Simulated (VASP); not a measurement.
# CuO (C2/c) in VASP: single point with PBE+U

Aim: the single point of CuO with PBE+U.

Everything below comes from runs of VASP 6.6.1. Logs are shortened: lines on timing, memory, paths and dates and some standing lists are left out, and cuts for length are marked.

### Step 1. The cell of the first run

The typed cell holds 8 atoms: a = 4.200 Å, b = 4.183 Å, c = 5.173 Å, α = 90.00°, β = 90.07°, γ = 90.00°.

### Step 2. Single point, PBE+U

File INCAR:

```
SYSTEM = CuO
PREC = Accurate ; ENCUT = 520
EDIFF = 1E-6 ; ISMEAR = 0
SIGMA = 0.1 ; LREAL = .FALSE.
LASPH = .TRUE. ; NELM = 150
ALGO = Fast ; ISIF = 2
LWAVE = .FALSE. ; LCHARG = .FALSE.
LMAXMIX = 4 ; LDAU = .TRUE.
LDAUTYPE = 2 ; LDAUL = 2 -1
LDAUU = 4 0 ; LDAUJ = 0 0
LDAUPRINT = 1 ; GGA = PE
NBANDS = 44 ; KPAR = 4
```

File KPOINTS:

```
Automatic mesh
0
G
  8 8 8
  0 0 0
```

File POSCAR:

```
CuO
1.0
    4.1995125453      0.0000000000      0.0000000000
    0.0000000000      4.1825612726      0.0000000000
   -0.0065468884      0.0000000000      5.1734549039
Cu O
4 4
Direct
    0.2500000000      0.7500000000      0.5000000000
    0.2500000000      0.2500000000      0.0000000000
    0.7500000000      0.2500000000      0.5000000000
    0.7500000000      0.7500000000      0.0000000000
    0.5000000000      0.9996528481      0.2500000000
    0.5000000000      0.0003471519      0.7500000000
    0.0000000000      0.4996528481      0.2500000000
    0.0000000000      0.5003471519      0.7500000000
```

Potentials or basis: VASP PAW PBE potentials, release 64 (Cu, O).

Started as:

```sh
> cat potpaw_PBE.64/Cu/POTCAR potpaw_PBE.64/O/POTCAR > POTCAR
> mpirun -np 4 vasp_std > vasp.out
```

OUTCAR:

```text
SYSTEM = CuO
   PREC = Accurate
   ENCUT = 520
   EDIFF = 1E-6
   ISMEAR = 0
   LREAL = .FALSE.
   LASPH = .TRUE.
   NELM = 150
   ISIF = 2
   GGA = PE

 ion  position               nearest neighbor table
   1  0.250  0.750  0.500-   6 1.97   7 1.97   5 1.97   8 1.97
   2  0.250  0.250  0.000-   5 1.97   8 1.97   7 1.97   6 1.97
   3  0.750  0.250  0.500-   5 1.97   8 1.97   7 1.97   6 1.97
   4  0.750  0.750  0.000-   6 1.97   7 1.97   5 1.97   8 1.97
   5  0.500  1.000  0.250-   2 1.97   3 1.97   1 1.97   4 1.97
   6  0.500  0.000  0.750-   1 1.97   4 1.97   3 1.97   2 1.97
   7  0.000  0.500  0.250-   1 1.97   4 1.97   3 1.97   2 1.97
   8  0.000  0.500  0.750-   2 1.97   3 1.97   1 1.97   4 1.97

  LATTYP: Found a simple monoclinic cell.
 ALAT       =     4.1995125453
 B/A-ratio  =     0.9959635142
 C/A-ratio  =     1.2319189407
 COS(beta)  =    -0.0012654760

  Lattice vectors:

 A1 = (   4.1995125453,   0.0000000000,   0.0000000000)
 A2 = (   0.0000000000,   4.1825612726,   0.0000000000)
 A3 = (  -0.0065468884,   0.0000000000,   5.1734549039)

Analysis of symmetry for initial positions (statically):
=====================================================================
 Subroutine PRICEL returns following result:

  LATTYP: Found a base centered monoclinic cell.
 ALAT       =     4.1995125453
 B/A-ratio  =     0.9959635142
 C/A-ratio  =     1.2319189407
 COS(beta)  =    -0.0012654760

  Lattice vectors:

 A1 = (   2.0997562726,  -2.0912806363,   0.0000000000)
 A2 = (   2.0997562726,   2.0912806363,   0.0000000000)
 A3 = (  -0.0065468884,   0.0000000000,   5.1734549039)

   2 primitive cells build up your supercell.

 Routine SETGRP: Setting up the symmetry group for a
 simple monoclinic supercell.

 Subroutine GETGRP returns: Found  4 space group operations
 (whereof  2 operations were pure point group operations)
 out of a pool of  4 trial point group operations.

The static configuration has the point symmetry S_2 .
 The point group associated with its full space group is C_2h.

Analysis of symmetry for dynamics (positions and initial velocities):
=====================================================================
 Subroutine PRICEL returns following result:

  LATTYP: Found a base centered monoclinic cell.
 ALAT       =     4.1995125453
 B/A-ratio  =     0.9959635142
 C/A-ratio  =     1.2319189407
 COS(beta)  =    -0.0012654760

  Lattice vectors:

 A1 = (   2.0997562726,  -2.0912806363,   0.0000000000)
 A2 = (   2.0997562726,   2.0912806363,   0.0000000000)
 A3 = (  -0.0065468884,   0.0000000000,   5.1734549039)

   2 primitive cells build up your supercell.

 Routine SETGRP: Setting up the symmetry group for a
 simple monoclinic supercell.

 Subroutine GETGRP returns: Found  4 space group operations
 (whereof  2 operations were pure point group operations)
 out of a pool of  4 trial point group operations.

The dynamic configuration has the point symmetry S_2 .
 The point group associated with its full space group is C_2h.

 Subroutine INISYM returns: Found  4 space group operations
 (whereof  2 operations are pure point group operations),
 and found     2 'primitive' translations

----------------------------------------------------------------------------------------

                                     Primitive cell

  volume of cell :      45.4351

  direct lattice vectors                    reciprocal lattice vectors
     2.099756273 -2.091280636  0.000000000     0.238122875 -0.239087950  0.000301339
     2.099756273  2.091280636  0.000000000     0.238122875  0.239087950  0.000301339
    -0.006546888  0.000000000  5.173454904     0.000000000  0.000000000  0.193294427

  length of vectors
     2.963516679  2.963516679  5.173459046     0.337439835  0.337439835  0.193294427

  position of ions in fractional coordinates (direct lattice)
     0.500000000  0.000000000  0.500000000
     0.000000000  0.500000000  0.000000000
     0.500347152  0.499652848  0.250000000
     0.499652848  0.500347152  0.750000000

  ion indices of the primitive-cell ions
   primitive index   ion index
                 1           1
                 2           2
                 3           5
                 4           8

----------------------------------------------------------------------------------------

 KPOINTS: Automatic mesh

Automatic generation of k-mesh.
 Grid dimensions read from file:
 generate k-points for:    8    8    8

 Generating k-lattice:

  Cartesian coordinates                     Fractional coordinates (reciprocal lattice)
     0.029765359  0.000000000  0.000037667     0.125000000  0.000000000 -0.000000000
     0.000000000  0.029885994  0.000000000     0.000000000  0.125000000  0.000000000
     0.000000000  0.000000000  0.024161803     0.000000000  0.000000000  0.125000000

  Length of vectors
     0.029765383  0.029885994  0.024161803

  Shift w.r.t. Gamma in fractional coordinates (k-lattice)
     0.000000000  0.000000000  0.000000000

 Subroutine IBZKPT returns following result:
 ===========================================

 Found    170 irreducible k-points:

 Following reciprocal coordinates:
            Coordinates               Weight
  0.000000  0.000000  0.000000      1.000000
  0.125000  0.000000 -0.000000      2.000000
  0.250000  0.000000 -0.000000      2.000000
  0.375000  0.000000  0.000000      2.000000
  0.500000  0.000000 -0.000000      1.000000
  0.000000  0.125000  0.000000      2.000000
[... 16 lines left out ...]
  0.250000  0.500000 -0.000000      2.000000
  0.375000  0.500000  0.000000      2.000000
 [... further k-points ...]
   k-points           NKPTS =    170   k-points in BZ     NKDIM =    170   number of bands    NBANDS=     44
   number of dos      NEDOS =    301   number of ions     NIONS =      8
   total plane-waves  NPLWV =  40960
   dimension x,y,z NGX =    32 NGY =   32 NGZ =   40
   dimension x,y,z NGXF=    64 NGYF=   64 NGZF=   80
   ions per type =               4   4
   NGX,Y,Z   is equivalent  to a cutoff of  12.67, 12.72, 12.85 a.u.
   NGXF,Y,Z  is equivalent  to a cutoff of  25.34, 25.44, 25.71 a.u.
 SYSTEM =  CuO
   PREC   = accura    normal or accurate (medium, high low for compatibility)
   ISTART =      0    job   : 0-new  1-cont  2-samecut
   ICHARG =      2    charge: 1-file 2-atom 10-const
   ISPIN  =      1    spin polarized calculation?
   LNONCOLLINEAR =      F non collinear calculations
   LSORBIT =      F    spin-orbit coupling
   LASPH  =      T    aspherical Exc in radial PAW
   ENCUT  =  520.0 eV  38.22 Ry    6.18 a.u.   7.81  7.78  9.62*2*pi/ulx,y,z
   NELM   =    150;   NELMIN=  2; NELMDL= -5     # of ELM steps
   EDIFF  = 0.1E-05   stopping-criterion for ELM
   LREAL  =      F    real-space projection
   EDIFFG = 0.1E-04   stopping-criterion for IOM
   NSW    =      0    number of steps for IOM
   IBRION =     -1    ionic relax: 0-MD 1-quasi-New 2-CG
   NFREE  =      0    steps in history (QN), initial steepest desc. (CG)
   ISIF   =      2    stress and relaxation
   ISYM   =      2    0-nonsym 1-usesym 2-fastsym
   POTIM  = 0.5000    time-step for ionic-motion
   TEBEG  =    0.0;   TEEND  =   0.0 temperature during run
   PSTRESS=    0.0 pullay stress
   NELECT =      68.0000    total number of electrons
   NUPDOWN=      -1.0000    fix difference up-down
   EMIN   =  10.00;   EMAX   =-10.00  energy-range for DOS
   EFERMI =   0.00;   METHOD = LEGACY
   ISMEAR =     0;   SIGMA  =   0.10  broadening in eV -4-tet -1-fermi 0-gaus
   EFERMI_NEDOS =   21; number of points for ismear=-14 and -15
   IALGO  =     68    algorithm
   IMIX   =      4    mixing-type and parameters
     AMIX     =   0.40;   BMIX     =  1.00
     AMIX_MAG =   1.60;   BMIX_MAG =  1.00
  volume/ion in A,a.u.               =      11.36        76.65
  Fermi-wavevector in a.u.,A,eV,Ry     =   1.486291  2.808683 30.056099  2.209061
  Thomas-Fermi vector in A             =   2.599596
   LORBIT       =      0    0 simple, 1 ext, 2 COOP (PROOUT), +10 PAW based schemes
 LDA+U is selected, type is set to LDAUTYPE =  2
   angular momentum for each species LDAUL =     2   -1
   U (eV)           for each species LDAUU =   4.0  0.0
   J (eV)           for each species LDAUJ =   0.0  0.0
   GGA     = PE    functional components
   LHFCALC =     F    Hartree Fock is set to
   AEXX    =    0.0000 exact exchange contribution
   IVDW    =     0    specifies the selected vdW correction
   LEPSILON=     F    determine dielectric tensor
   LRPA    =     F    only Hartree local field effects (RPA)
 non-spin polarized calculation
 RMM-DIIS sequential band-by-band and
 Gauss-broadening in eV      SIGMA  =   0.10
  energy-cutoff  :      520.00
  volume of cell :       90.87
 maximum number of plane-waves:      2469
   NGX = 15   NGY = 15   NGZ = 19

atom =   1  type =  1  l = 2

 onsite density matrix

spin component  1

  0.9440 -0.0000 -0.0144  0.0000 -0.0000
 -0.0000  0.8769 -0.0000 -0.0859  0.0002
 -0.0144 -0.0000  0.9675 -0.0000 -0.0000
  0.0000 -0.0859 -0.0000  0.8762  0.0002
 -0.0000  0.0002 -0.0000  0.0002  0.9626

spin component  2

  0.9440 -0.0000 -0.0144  0.0000 -0.0000
 -0.0000  0.8769 -0.0000 -0.0859  0.0002
 -0.0144 -0.0000  0.9675 -0.0000 -0.0000
  0.0000 -0.0859 -0.0000  0.8762  0.0002
 -0.0000  0.0002 -0.0000  0.0002  0.9626
[... 100 lines left out ...]
 occupancies and eigenvectors

  o =  0.7907  v = -0.0001 -0.7057  0.0002  0.7085 -0.0015  0.0000  0.0000  0.0000  0.0000  0.0000      0.0000  0.0000  0.0000  0.0000  0.0000  0.0000  0.0000  0.0000  0.0000  0.0000
  o =  0.7907  v =  0.0000  0.0000  0.0000  0.0000  0.0000 -0.0001 -0.7057  0.0002  0.7085 -0.0015      0.0000  0.0000  0.0000  0.0000  0.0000  0.0000  0.0000  0.0000  0.0000  0.0000
  o =  0.9372  v =  0.9033  0.0012 -0.4289  0.0014 -0.0010  0.0000  0.0000  0.0000  0.0000  0.0000      0.0000  0.0000  0.0000  0.0000  0.0000  0.0000  0.0000  0.0000  0.0000  0.0000
  o =  0.9372  v =  0.0000  0.0000  0.0000  0.0000  0.0000  0.9033  0.0012 -0.4289  0.0014 -0.0010      0.0000  0.0000  0.0000  0.0000  0.0000  0.0000  0.0000  0.0000  0.0000  0.0000
  o =  0.9625  v = -0.0011  0.7082  0.0020  0.7053 -0.0301  0.0000  0.0000  0.0000  0.0000  0.0000      0.0000  0.0000  0.0000  0.0000  0.0000  0.0000  0.0000  0.0000  0.0000  0.0000
  o =  0.9625  v =  0.0000  0.0000  0.0000  0.0000  0.0000 -0.0011  0.7082  0.0020  0.7053 -0.0301      0.0000  0.0000  0.0000  0.0000  0.0000  0.0000  0.0000  0.0000  0.0000  0.0000
  o =  0.9626  v =  0.0000  0.0000  0.0000  0.0000  0.0000  0.0012  0.0203  0.0004  0.0223  0.9995      0.0000  0.0000  0.0000  0.0000  0.0000  0.0000  0.0000  0.0000  0.0000  0.0000
  o =  0.9626  v =  0.0012  0.0203  0.0004  0.0223  0.9995  0.0000  0.0000  0.0000  0.0000  0.0000      0.0000  0.0000  0.0000  0.0000  0.0000  0.0000  0.0000  0.0000  0.0000  0.0000
  o =  0.9743  v =  0.0000  0.0000  0.0000  0.0000  0.0000  0.4289 -0.0008  0.9033 -0.0010 -0.0008      0.0000  0.0000  0.0000  0.0000  0.0000  0.0000  0.0000  0.0000  0.0000  0.0000
  o =  0.9743  v =  0.4289 -0.0008  0.9033 -0.0010 -0.0008  0.0000  0.0000  0.0000  0.0000  0.0000      0.0000  0.0000  0.0000  0.0000  0.0000  0.0000  0.0000  0.0000  0.0000  0.0000

 number of electron      68.0000052 magnetization

 Free energy of the ion-electron system (eV)
  ---------------------------------------------------
  ext. energy  EPLUGINS =         0.00000000
  ---------------------------------------------------
  free energy    TOTEN  =       -33.94310336 eV

  energy without entropy =      -33.92124496  energy(sigma->0) =      -33.93217416

 E-fermi :   4.2493     XC(G=0): -11.1129

 val. band max:        4.2489850543   @ k =   0.2500   0.0000   0.2500
 cond. band min:       4.2559505545   @ k =   0.2500   0.3750   0.5000
 fundamental gap:      0.0069655001
 Fermi energy:         4.2493489047

 k-point     1 :       0.0000    0.0000    0.0000
  band No.  band energies     occupation
      1     -15.1106      2.00000
      2     -14.0487      2.00000
      3     -13.8431      2.00000
      4     -13.6415      2.00000
      5      -3.5632      2.00000
      6      -2.2229      2.00000
[... 1117 lines left out ...]
     43      14.8943      0.00000
     44      14.8957      0.00000

 [... further k-points ...]

------------------------ aborting loop because EDIFF is reached ----------------------------------------

  FORCE on cell =-STRESS in cart. coord.  units (eV):
  Direction    XX          YY          ZZ          XY          YZ          ZX
  --------------------------------------------------------------------------------------
  -------------------------------------------------------------------------------------
  Total       -1.6688568     -1.6374419     -2.0036531      0.0000000      0.0000000      0.0078139
  in kB      -29.4244112    -28.8705208    -35.3273655      0.0000000      0.0000000      0.1377702
  external PRESSURE =     -31.2074325 kB  Pullay stress =       0.0000000 kB

 VOLUME and BASIS-vectors are now :
 -----------------------------------------------------------------------------
  energy-cutoff  :      520.00
  volume of cell :       90.87
      direct lattice vectors                 reciprocal lattice vectors
     4.199512545  0.000000000  0.000000000     0.238122875  0.000000000  0.000301339
     0.000000000  4.182561273  0.000000000     0.000000000  0.239087950  0.000000000
    -0.006546888  0.000000000  5.173454904     0.000000000  0.000000000  0.193294427

 POSITION                                       TOTAL-FORCE (eV/Angst)
 -----------------------------------------------------------------------------------
      1.04660      3.13692      2.58673        -0.000000      0.000000     -0.000000
      1.04988      1.04564      0.00000        -0.000000      0.000000     -0.000000
      3.14636      1.04564      2.58673        -0.000000      0.000000     -0.000000
      3.14963      3.13692      0.00000        -0.000000      0.000000     -0.000000
      2.09812      4.18111      1.29336        -0.000000      0.000557      0.000000
      2.09485      0.00145      3.88009         0.000000     -0.000557      0.000000
     -0.00164      2.08983      1.29336         0.000000      0.000557      0.000000
     -0.00491      2.09273      3.88009         0.000000     -0.000557      0.000000
 -----------------------------------------------------------------------------------
    total drift:                                0.000000      0.000000     -0.000000

  FREE ENERGIE OF THE ION-ELECTRON SYSTEM (eV)
  ---------------------------------------------------
  free  energy   TOTEN  =       -33.9431033642 eV

  energy  without entropy=      -33.9212449589  energy(sigma->0) =      -33.93217416
```

Wall time 5.2 min (4 MPI ranks of Oxide Virtual Turin-like, shared host); peak memory 0.54 GiB.

What came out:

```yaml
Free_energy: -33.9431 eV
Pressure: -3.1 GPa
Band_gap_on_the_k_mesh: zero (bands 34 and 35 overlap by 1.19 eV)
```

Stress tensor (GPa, compression positive):
```
-2.94  0.00  0.01
 0.00 -2.89  0.00
 0.01  0.00 -3.53
```

Levels at points of the mesh, in eV from the Fermi level:
```csv
k point,band 32,band 33,band 34,band 35,band 36,band 37
"(0.00, 0.00, 0.00)",-1.70,-1.69,0.65,0.66,1.15,1.49
"(0.50, 0.00, 0.00)",-2.11,-0.58,-0.58,0.65,0.65,4.07
"(0.00, 0.50, 0.00)",-2.12,-0.58,-0.58,0.65,0.65,4.09
"(0.50, 0.50, 0.00)",-1.75,0.26,0.26,0.51,0.51,4.20
"(0.00, 0.00, 0.50)",-1.85,-0.53,-0.53,0.15,0.15,3.58
"(0.50, 0.00, 0.50)",-2.23,-0.54,-0.54,-0.54,-0.54,5.03
"(0.00, 0.50, 0.50)",-2.23,-0.54,-0.54,-0.54,-0.54,5.04
"(0.50, 0.50, 0.50)",-2.39,-0.28,-0.28,0.63,0.63,4.73
```

Eigenvalues of the final occupation matrices:
```tsv
site	spin	trace	eigenvalues
site 1 d	1	4.63	0.79 0.94 0.96 0.96 0.97
site 1 d	2	4.63	0.79 0.94 0.96 0.96 0.97
site 2 d	1	4.63	0.79 0.94 0.96 0.96 0.97
site 2 d	2	4.63	0.79 0.94 0.96 0.96 0.97
site 3 d	1	4.63	0.79 0.94 0.96 0.96 0.97
site 3 d	2	4.63	0.79 0.94 0.96 0.96 0.97
site 4 d	1	4.63	0.79 0.94 0.96 0.96 0.97
site 4 d	2	4.63	0.79 0.94 0.96 0.96 0.97
```

Caveat: the cell stands under tension; U without spin polarisation on a metal has little footing.
